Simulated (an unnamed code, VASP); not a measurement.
## One calculation of Hf, two programs

```
CELL_PARAMETERS angstrom
3.19670 0.00000 0.00000
-1.59835 2.76842 0.00000
0.00000 0.00000 5.05780
ATOMIC_POSITIONS crystal
Hf 0.33333 0.66667 0.25000
Hf 0.66667 0.33333 0.75000
```

Alike in both runs: task relaxation of cell and atoms; functional r2SCAN; k mesh 15 × 15 × 8; occupations gaussian, width 0.1 eV; no spin polarisation.

|  | VASP | unnamed code |
| --- | --- | --- |
| version | VASP 6.6.1 | unnamed code |
| potentials or method | VASP PAW PBE potentials, release 64 (Hf_pv) | scalar-relativistic, plane waves, PAW |
| plane-wave cutoff (eV) | 600 | 500 |
| valence electrons in the cell | 20 | 52 |

The unnamed code gave:

* gap on the k mesh at the Fermi level, each at its own relaxed structure (eV): none
* relaxed volume (Å³/atom): 22.35
* relaxed length of the cell vector where the two differ most in proportion (Å): 5.046

Task: Estimate VASP's values.

Result: gap on the k mesh at the Fermi level, each at its own relaxed structure (eV): none; relaxed volume (Å³/atom): 22.23; relaxed length of the cell vector where the two differ most in proportion (Å): 5.033.

VASP's potentials were made for PBE, not for r2SCAN. A gap of «none» marks a metal or a gap that the smearing closes. VASP's potentials hold 20 valence electrons a cell and the unnamed code's 52, so a difference there can come from the potentials and not from the codes.

Spin-orbit coupling is off throughout.

Time and hardware:

|  | VASP | unnamed code |
| --- | --- | --- |
| wall time | not given | 97 s |
| run on | 1 core | 1 thread |
| processor | Intel Xeon 6975P-C (Granite Rapids) | not recorded |
| launch command | `mpirun -np 1 vasp_std > vasp.out` | `dft run input.yaml --threads 1 --pin off --max-ram 2560MiB --backend cpu --events-out ev --progress --plain --runs-dir out` |

Each time is that of a single run on a shared host, so it is rough. The unnamed code's time covers its whole relaxation, of 4 steps. The unnamed code was a development build.
